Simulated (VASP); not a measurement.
Set up this calculation in VASP 6.6.1, as the native input.

| Quantity | Value |
| --- | --- |
| Task | single point |
| Functional | PBEsol |
| Potentials or basis | VASP PAW PBE potentials, release 64 (Zn, O) |
| Cutoff | 600 eV |
| k mesh | 14 × 14 × 14 |
| Occupations | gaussian, width 0.05 eV |
| Spin | no spin polarisation |
| Dipole correction | no |
| Further INCAR settings | ALGO = Normal; EDIFF = 1e-06; NBANDS = 16 |

The structure of ZnO lies in POSCAR:

```
ZnO
1.0
    0.0000000000      2.1694420000      2.1694420000
    2.1694420000      0.0000000000      2.1694420000
    2.1694420000      2.1694420000      0.0000000000
Zn O
1 1
Direct
    0.0000000000      0.0000000000      0.0000000000
    0.5345711017      0.5345711017      0.4654288983
```

These files were run (other wordings do the same):

INCAR

```
ALGO = Normal
EDIFF = 1E-6
ENCUT = 600
GGA = PS
GGA_COMPAT = F
ISIF = 2
ISMEAR = 0
LASPH = T
LCHARG = T
LELF = T
LREAL = F
LVHAR = T
LWAVE = F
NBANDS = 16
NELM = 120
PREC = Accurate
SIGMA = 0.05
```

KPOINTS

```
k-points
0
Gamma
  14 14 14
```

Potentials or basis: VASP PAW PBE potentials, release 64 (Zn, O).

Launch:

```sh
$ cat potpaw_PBE.64/Zn/POTCAR potpaw_PBE.64/O/POTCAR > POTCAR
$ mpirun -np 1 vasp_std > vasp.out
```

It gave:

```json
{
  "Pressure": "-6.1 GPa",
  "Largest force": "0.367 eV/Å",
  "Band gap on the k mesh": "0.66 eV, indirect (least direct gap 1.73 eV)"
}
```

Caveat: the PAW data sets were made with another functional, which shifts forces and pressure a little.

Wall time 70 s on 1 thread of Intel(R) Xeon(R) Platinum 8488C (Sapphire Rapids), on a shared host, peak memory 0.23 GiB.
